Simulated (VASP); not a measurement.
**SnSe2: single point with r2SCAN**

SnSe2, a slab with vacuum:

```
Sn Se
1.0
     3.79684    0.00000    0.00000
    -1.89842    3.28816    0.00000
     0.00000    0.00000   30.06503
Sn Se
1 2
Direct
  0.00000 0.00000 0.29935
  0.33333 0.66667 0.35211
  0.66667 0.33333 0.24659
```

This cell differs from its parent crystal: strain -1.0%.

| Property | Result |
| --- | --- |
| Program | VASP 6.6.1 |
| Task | single point |
| Functional | r2SCAN |
| Potentials or basis | VASP PAW PBE potentials, release 64 (Sn_d, Se) |
| Cutoff | 520 eV |
| k mesh | 12 × 12 × 1 |
| Occupations | gaussian, width 0.01 eV |
| Spin | no spin polarisation |
| Dipole correction | yes |
| Further INCAR settings | ALGO = Normal; EDIFF = 1e-06; NBANDS = 20 |

```yaml
Largest_force: 0.010 eV/Å
Band_gap_on_the_k_mesh: 1.10 eV (least direct gap 1.46 eV)
```

Forces in eV/Å, atoms in the order of the input:
```
Sn   0.000  0.000  0.000
Se   0.000  0.000  0.010
Se   0.000  0.000 -0.010
```

Levels at points of the mesh, in eV from the valence-band top:
```tsv
k point	band 11	band 12	band 13	band 14	band 15	band 16
(0.00, 0.00, 0.00)	-0.48	-0.07	-0.07	2.14	3.73	5.10
(0.50, 0.00, 0.00)	-2.33	-0.77	-0.35	1.11	4.64	5.92
```

It took 8.5 min on 1 thread of AMD EPYC 9R45 (Zen 5), with other jobs on the host, peak memory 0.5 GiB.

Caveat: the cell differs from its parent crystal (strain -1.0%); the PAW data sets were made with another functional, which shifts forces and pressure a little; spin-orbit coupling is left out, which moves the levels of the heavy elements.
